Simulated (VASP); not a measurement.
Here is a VASP 6.6.1 calculation.

POSCAR

```
TePb
1.0
    0.0000000000      3.2523979746      3.2523979746
    3.2523979746      0.0000000000      3.2523979746
    3.2523979746      3.2523979746      0.0000000000
Pb Te
1 1
Direct
    0.0000000000      0.0000000000      0.0000000000
    0.5000000000      0.5000000000      0.5000000000
```

INCAR.step1

```
ALGO = Normal
EDIFF = 1E-4
ENCUT = 520
GGA = PE
ISMEAR = -1
LASPH = T
LCHARG = F
LREAL = F
LWAVE = T
NBANDS = 17
NELM = 100
PREC = Accurate
SIGMA = 0.05
```

INCAR.step2

```
ALGO = Normal
EDIFF = 1E-7
ENCUT = 520
ISIF = 2
ISMEAR = -1
ISTART = 1
IVDW = 12
LASPH = T
LCHARG = T
LELF = T
LMIXTAU = T
LREAL = F
LVHAR = T
LWAVE = F
METAGGA = R2SCAN
NBANDS = 17
NELM = 100
PREC = Accurate
SIGMA = 0.05
VDW_A1 = 0.49484001
VDW_A2 = 5.73083694
VDW_S6 = 1.0
VDW_S8 = 0.78981345
```

Contents of KPOINTS:

```
k-points
0
Gamma
  7 7 7
```

Potentials or basis: VASP PAW PBE potentials, release 64 (Pb_d, Te).

Run with:

```bash
$ cat potpaw_PBE.64/Pb_d/POTCAR potpaw_PBE.64/Te/POTCAR > POTCAR
$ cp INCAR.step1 INCAR
$ mpirun -np 1 vasp_std > vasp.out
$ cp INCAR.step2 INCAR
$ mpirun -np 1 vasp_std > vasp.out
```

Task: Estimate the dispersion energy per atom.

Result: -0.185 eV.

Task: Predict the pressure.

Result: -0.3 GPa.

Caveat: the PAW data sets were made with another functional, which shifts forces and pressure a little.

The r2SCAN+D3(BJ) single point behind this (2 atoms in its input) took 47 s of wall time on one MPI rank of Intel Xeon 6975P-C (Granite Rapids). The host was shared, so the time is rough.
